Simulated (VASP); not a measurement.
# V2SiN2 (Cmmm) in VASP: notebook, part 2 of 2

VASP 6.6.1.

### Step 4. Single point, PBE, collinear spin, antiferromagnetic start

This run uses another cell than the first one, of 12.29 Å³/atom.

Input file INCAR:

```
PREC     = Accurate       # precision mode
ENCUT    = 520            # plane-wave cutoff, eV
EDIFF    = 1E-7           # SCF threshold, eV
ISMEAR   = 0              # smearing method
SIGMA    = 0.1            # smearing width, eV
LREAL    = False          # projectors in reciprocal space
LASPH    = True           # aspherical terms in the spheres
NELM     = 150            # most SCF steps
ALGO     = Normal         # electronic algorithm
ISIF     = 2              # what is computed and relaxed
LWAVE    = False          # write WAVECAR
LCHARG   = True           # write CHGCAR
ISPIN    = 2              # spin polarisation
MAGMOM   = 2 -2 0 0 0     # initial moments
LORBIT   = 11             # projections on sites
LMAXMIX  = 4              # l up to which the mixer works
GGA      = PE             # functional
LELF     = True           # ELF
LVHAR    = True         
NBANDS   = 32             # bands
```

Input file KPOINTS:

```
Automatic mesh
0
Gamma
  4 4 8
```

Input file POSCAR:

```
V2SiN2
1.0
    2.8858852100     -4.6606433100      0.0000000000
    2.8858852100      4.6606433100      0.0000000000
    0.0000000000      0.0000000000      2.2837224600
V Si N
2 1 2
Direct
    0.6743082000      0.3256918000      0.0000000000
    0.3256918000      0.6743082000      0.0000000000
    0.0000000000      0.0000000000      0.0000000000
    0.8356256800      0.1643743200      0.0000000000
    0.1643743200      0.8356256800      0.0000000000
```

Started as:

```bash
> cat potpaw_PBE.64/V_sv/POTCAR potpaw_PBE.64/Si/POTCAR potpaw_PBE.64/N/POTCAR > POTCAR
> mpirun -np 1 vasp_std > vasp.out
```

Run time: 82 s. Hardware: 1 thread of Intel Xeon 6975P-C (Granite Rapids), shared host; peak memory 0.26 GiB.

The run converged. Its results:

| Property | Result |
| --- | --- |
| Free energy | -31.8867 eV |
| Pressure | 63.3 GPa |
| Largest force | 10.670 eV/Å |
| Band gap on the k mesh | zero (filled and empty bands overlap) |
| Net moment | 0.00 μB per cell |
| Valence electrons inside the program's atomic spheres | V 12.35; Si 1.95; N 4.04 |

Forces on the atoms (eV/Å):
```
V     0.000  10.670   0.000
V     0.000 -10.670   0.000
Si    0.000   0.000   0.000
N     0.000  -1.561   0.000
N     0.000   1.561   0.000
```

Stress tensor (GPa, compression positive):
```
-11.31   0.00   0.00
  0.00 145.84   0.00
  0.00   0.00  55.39
```

Levels at points of the mesh, in eV from the Fermi level:
Spin up:
```
           k point  band 18  band 19  band 20  band 21  band 22  band 23
(0.00, 0.00, 0.00)    -1.38    -0.66    -0.59     0.65     0.78     1.85
(0.50, 0.00, 0.00)    -1.34    -0.64    -0.63     0.11     0.55     1.68
(0.50, 0.50, 0.00)    -1.28    -1.07    -0.65    -0.61    -0.41     2.64
(0.00, 0.00, 0.50)    -2.16    -1.09     0.60     0.74     1.59     2.24
(0.50, 0.00, 0.50)    -1.56    -1.54    -0.64     1.45     1.74     2.37
(0.50, 0.50, 0.50)    -2.19    -0.88     0.17     0.56     0.86     0.93
```
Spin down:
```
           k point  band 16  band 17  band 18  band 19  band 20  band 21  band 22  band 23  band 24  band 25
(0.00, 0.00, 0.00)    -2.60    -2.38    -1.38    -0.66    -0.59     0.65     0.78     1.85     2.17     2.17
(0.50, 0.00, 0.00)    -2.55    -1.80    -1.34    -0.64    -0.63     0.11     0.55     1.68     2.23     2.96
(0.50, 0.50, 0.00)    -2.92    -2.46    -1.28    -1.07    -0.65    -0.61    -0.41     2.64     2.86     3.04
(0.00, 0.00, 0.50)    -4.10    -3.01    -2.16    -1.09     0.60     0.74     1.59     2.24     2.55     2.73
(0.50, 0.00, 0.50)    -4.08    -2.32    -1.56    -1.54    -0.64     1.45     1.74     2.37     2.46     2.56
(0.50, 0.50, 0.50)    -3.65    -2.38    -2.19    -0.88     0.17     0.56     0.86     0.93     2.20     3.35
```

Caveat: atoms lie so close that the PAW spheres overlap strongly, which falsifies energies and pressures; the stress differs along the axes, from -11 to 146 GPa; the moments typed at the start vanished in this run; forces of over 1 eV/Å act on the atoms, so gaps and moduli don't describe the material at rest. With open d or f shells a metallic result of PBE can be an artefact of self-interaction; +U or a hybrid may open a gap.

### Step 5. Relaxation of cell and atoms, PBE

This run uses another cell than the first one, of 12.21 Å³/atom.

Input file INCAR:

```
PREC = Accurate
ENCUT = 600
EDIFF = 1E-6
ISMEAR = 0
SIGMA = 0.1
LREAL = F
LASPH = T
NELM = 100
ALGO = Normal
ISIF = 3
LWAVE = F
LCHARG = F
GGA = PE
IBRION = 2
NSW = 90
EDIFFG = -0.04
```

Input file KPOINTS:

```
Automatic mesh
0
Gamma
  6 6 6
```

Input file POSCAR:

```
V2SiN2
1.0
    1.9518243972     -5.5547694194      0.0000000000
    1.9518243972      5.5547694194      0.0000000000
    0.0000000000      0.0000000000      2.8154385544
V Si N
2 1 2
Direct
    0.6705727600      0.3294272400      0.0000000000
    0.3294272400      0.6705727600      0.0000000000
    0.0000000000      0.0000000000      0.0000000000
    0.8362818464      0.1637181536      0.0000000000
    0.1637181536      0.8362818464      0.0000000000
```

Started as:

```bash
> cat potpaw_PBE.64/V_sv/POTCAR potpaw_PBE.64/Si/POTCAR potpaw_PBE.64/N/POTCAR > POTCAR
> mpirun -np 1 vasp_std > vasp.out
```

Run time: 3.1 min. Hardware: 1 thread of Intel Xeon 6975P-C (Granite Rapids), shared host; peak memory 0.29 GiB.

It converged, with:

```
Free energy                           : -40.8720 eV
Relaxed volume                        : 12.18 Å³/atom
Relaxed cell                          : a = 5.915 Å, b = 5.915 Å, c = 2.801 Å, α = 90.00°, β = 90.00°, γ = 141.57°
Space group after relaxing (to 0.1 Å) : Cmmm (No. 65)
Energy gained by relaxing             : 0.9 meV/atom
Ionic steps                           : 5
Pressure after relaxing               : 0.0 GPa
Largest force after relaxing          : 0.028 eV/Å
Band gap on the k mesh                : zero (bands 20 and 21 overlap by 0.52 eV)
```

Forces in eV/Å, atoms in the order of the input:
```
V    0.000 -0.028  0.000
V    0.000  0.028  0.000
Si   0.000  0.000  0.000
N    0.000 -0.003  0.000
N    0.000  0.003  0.000
```

Stress tensor (GPa, compression positive):
```
 0.51  0.00  0.00
 0.00 -0.08  0.00
 0.00  0.00 -0.40
```

Step by step:
| step | energy change (eV) | largest force (eV/Å) | pressure (GPa) | volume (Å³) |
| --- | --- | --- | --- | --- |
| 1 | 0.0000 | 0.1670 | 0.48 | 61.05 |
| 2 | 0.0004 | 0.2637 | -1.93 | 61.37 |
| 3 | -0.0034 | 0.0929 | -0.73 | 61.21 |
| 4 | -0.0046 | 0.0288 | 0.21 | 60.84 |
| 5 | -0.0047 | 0.0282 | 0.01 | 60.92 |

Final structure:
```
V Si N
1.0
     1.94706   -5.58570    0.00000
     1.94706    5.58570    0.00000
     0.00000    0.00000    2.80058
V Si N
2 1 2
Direct
  0.67024 0.32976 0.00000
  0.32976 0.67024 0.00000
  0.00000 0.00000 0.00000
  0.83588 0.16412 0.00000
  0.16412 0.83588 0.00000
```

Levels at points of the mesh, in eV from the Fermi level:
```tsv
k point	band 16	band 17	band 18	band 19	band 20	band 21	band 22	band 23	band 24
(0.00, 0.00, 0.00)	-2.34	-2.06	-1.69	-1.65	-1.40	0.48	0.96	1.15	1.25
(0.50, 0.00, 0.00)	-2.79	-2.71	-1.90	-1.75	-1.73	0.94	1.27	1.32	1.64
(0.50, 0.50, 0.00)	-2.53	-2.10	-2.00	-1.86	-0.71	0.47	0.58	1.24	1.27
(0.00, 0.00, 0.50)	-3.84	-3.36	-2.01	-1.67	-1.23	-0.30	0.99	1.53	1.89
(0.50, 0.00, 0.50)	-5.76	-1.77	-1.45	-1.07	0.22	0.69	1.35	1.59	1.74
(0.50, 0.50, 0.50)	-3.36	-2.05	-1.76	-0.97	-0.79	-0.15	0.71	0.84	0.97
```

Caveat: the k points lie up to 0.37 Å⁻¹ apart in the final cell, too coarse for converged energies and pressures of a metal; the run has no spin polarisation. With open d or f shells a metallic result of PBE can be an artefact of self-interaction; +U or a hybrid may open a gap.

### Step 6. Single point, PBE

This run uses another cell than the first one, of 12.21 Å³/atom.

Input file INCAR:

```
ALGO = Normal
EDIFF = 1E-6
ENCUT = 520
GGA = PE
ISIF = 2
ISMEAR = 0
LASPH = True
LCHARG = False
LREAL = False
LWAVE = False
NBANDS = 28
NELM = 60
PREC = Accurate
SIGMA = 0.1
```

Input file KPOINTS:

```
k-points
0
Gamma
  10 10 14
```

Input file POSCAR:

```
V2SiN2
1.0
    1.9475063691     -5.5731204316      0.0000000000
    1.9475063691      5.5731204316      0.0000000000
    0.0000000000      0.0000000000      2.8133913077
V Si N
2 1 2
Direct
    0.6703849021      0.3296150979      0.0000000000
    0.3296150979      0.6703849021      0.0000000000
    0.0000000000      0.0000000000      0.0000000000
    0.8359077876      0.1640922124      0.0000000000
    0.1640922124      0.8359077876      0.0000000000
```

Potentials or basis: VASP PAW PBE potentials, release 64 (V_sv, Si, N).

Started as:

```bash
> cat potpaw_PBE.64/V_sv/POTCAR potpaw_PBE.64/Si/POTCAR potpaw_PBE.64/N/POTCAR > POTCAR
> mpirun -np 1 vasp_std > vasp.out
```

Wall time 5 min (1 thread of Intel Xeon 6975P-C (Granite Rapids), shared host); peak memory 0.5 GiB.

It converged, with:

```
Free energy            : -40.8325 eV
Pressure               : 0.5 GPa
Largest force          : 0.077 eV/Å
Band gap on the k mesh : zero (bands 20 and 21 overlap by 0.60 eV)
```

Forces on the atoms (eV/Å):
```
V    0.000  0.077  0.000
V    0.000 -0.077  0.000
Si   0.000  0.000  0.000
N    0.000 -0.061  0.000
N    0.000  0.061  0.000
```

Stress tensor (GPa, compression positive):
```
 0.83  0.00  0.00
 0.00  0.61  0.00
 0.00  0.00 -0.04
```

Levels at points of the mesh, in eV from the Fermi level:
```csv
k point,band 16,band 17,band 18,band 19,band 20,band 21,band 22,band 23,band 24,band 25
"(0.00, 0.00, 0.00)",-2.30,-2.10,-1.72,-1.61,-1.33,0.49,0.97,1.22,1.27,2.06
"(0.50, 0.00, 0.00)",-2.82,-2.74,-1.83,-1.69,-1.67,0.98,1.29,1.35,1.68,2.67
"(0.50, 0.50, 0.00)",-2.48,-2.05,-2.03,-1.90,-0.63,0.47,0.64,1.26,1.29,2.07
"(0.00, 0.00, 0.50)",-3.85,-3.29,-1.98,-1.62,-1.21,-0.23,1.06,1.61,1.95,2.07
"(0.50, 0.00, 0.50)",-5.75,-1.70,-1.42,-1.01,0.28,0.73,1.38,1.63,1.78,1.98
"(0.50, 0.50, 0.50)",-3.36,-2.03,-1.72,-0.90,-0.72,-0.09,0.78,0.87,1.01,2.19
```

Caveat: the run has no spin polarisation. With open d or f shells a metallic result of PBE can be an artefact of self-interaction; +U or a hybrid may open a gap.

### Step 7. Overview

| task | spin | cell | k mesh | cutoff (eV) | gap on the mesh (eV) | pressure (GPa) | moment (μB) | largest force (eV/Å) |
| --- | --- | --- | --- | --- | --- | --- | --- | --- |
| single point | off | a = 5.912, b = 5.912, c = 2.797 Å, angles 90.0, 90.0, 141.5°, 5 atoms, atomic positions A | 6 × 6 × 6 | 520 | none | 0.5 | - | 0.08 |
| single point | collinear, antiferromagnetic start | a = 5.888, b = 5.888, c = 2.815 Å, angles 90.0, 90.0, 141.3°, 5 atoms, atomic positions B | 4 × 4 × 8 | 520 | none | 0.5 | 0.00 | 0.07 |
| single point | collinear, antiferromagnetic start | a = 5.482, b = 5.482, c = 2.284 Å, angles 90.0, 90.0, 116.5°, 5 atoms, atomic positions C | 4 × 4 × 8 | 520 | none | 63.3 | 0.00 | 10.67 |
| relaxation of cell and atoms | off | relaxed from a = 5.888, b = 5.888, c = 2.815 Å, angles 90.0, 90.0, 141.3°, 5 atoms, atomic positions B | 6 × 6 × 6 | 600 | none | 0.0 | - | 0.03 |
| single point | off | a = 5.904, b = 5.904, c = 2.813 Å, angles 90.0, 90.0, 141.5°, 5 atoms, atomic positions D | 10 × 10 × 14 | 520 | none | 0.5 | - | 0.08 |

Alike in all rows: level PBE; potentials or basis VASP PAW PBE potentials, release 64 (V_sv, Si, N); smearing gaussian 0.1 eV.

Caveats: some runs use coarse meshes; the moments typed at the start vanished in this run (at least some runs); atoms lie so close that the PAW spheres overlap strongly, which falsifies energies and pressures (at least some runs); the stress differs along the axes, from -11 to 146 GPa (at least some runs); forces of over 1 eV/Å act on the atoms, so gaps and moduli don't describe the material at rest (at least some runs).

Absolute energies hang on the potentials; compare differences alone.
